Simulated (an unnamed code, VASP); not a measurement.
# One calculation of Al, two programs

Contents of INCAR:

```
SYSTEM = Al
ALGO = Normal
EDIFF = 1E-6
EDIFFG = -0.005
ENCUT = 600
IBRION = 2
ISIF = 3
ISMEAR = 1
LASPH = .TRUE.
LCHARG = .FALSE.
LREAL = .FALSE.
LWAVE = .FALSE.
NELM = 60
NSW = 60
PREC = Accurate
SIGMA = 0.1
```

The input KPOINTS:

```
k-points
0
G
  23 23 23
  0 0 0
```

POSCAR

```
Al
1.0
    0.0000000000      2.0250000000      2.0250000000
    2.0250000000      0.0000000000      2.0250000000
    2.0250000000      2.0250000000      0.0000000000
Al
1
Direct
    0.0000000000      0.0000000000      0.0000000000
```

Input for the unnamed code:

```yaml
crystal:
  lattice:
    - [0.0, 2.025, 2.025]
    - [2.025, 0.0, 2.025]
    - [2.025, 2.025, 0.0]
  atoms:
    - { symbol: Al, position: [0.0, 0.0, 0.0] }
kpoints:
  mp_grid: { grid: [23, 23, 23] }
scf:
  occupations: { method: cold, width: 0.1 }
hamiltonian:
  xc: lda
  pseudopotentials: { kind: paw, paw: { folder: soft_1 } }
output:
  forces: true
  stress: true
  populations: false
relax:
  f_tol: 0.005
  max_steps: 40
  cell: {}
```

Alike in both runs: task relaxation of cell and atoms; functional LDA; k mesh 23 × 23 × 23; no spin polarisation.

|  | VASP | unnamed code |
| --- | --- | --- |
| version | VASP 6.6.1 | unnamed code |
| potentials or method | VASP PAW LDA potentials, release 64 (Al) | plane-wave PAW, scalar-relativistic |
| plane-wave cutoff (eV) | 600 | 420 |
| occupations | methfessel-paxton of order 1, width 0.1 eV | cold, width 0.1 eV |
| valence electrons in the cell | 3 | 3 |

```csv
,VASP,unnamed code,unnamed code less VASP
relaxed volume (Å³/atom),15.81,15.79,-0.018
relaxed cell length with the largest relative difference (Å),2.817,2.816,-0.0010
```

LDA's correlation is that of Perdew and Zunger in VASP and of Perdew and Wang (1992) in the unnamed code.

Time and hardware:

- unnamed code: 5.7 s of wall time on 2 threads of an Intel Xeon at 2.3 GHz, started by `dft run input.yaml --threads 2 --pin off --max-ram 4096MiB --backend cpu --events-out ev --progress --plain --runs-dir out`.

Each run was timed once on a shared host, so it is rough. The unnamed code's time covers its whole relaxation, of 6 steps. The unnamed code was a development build.
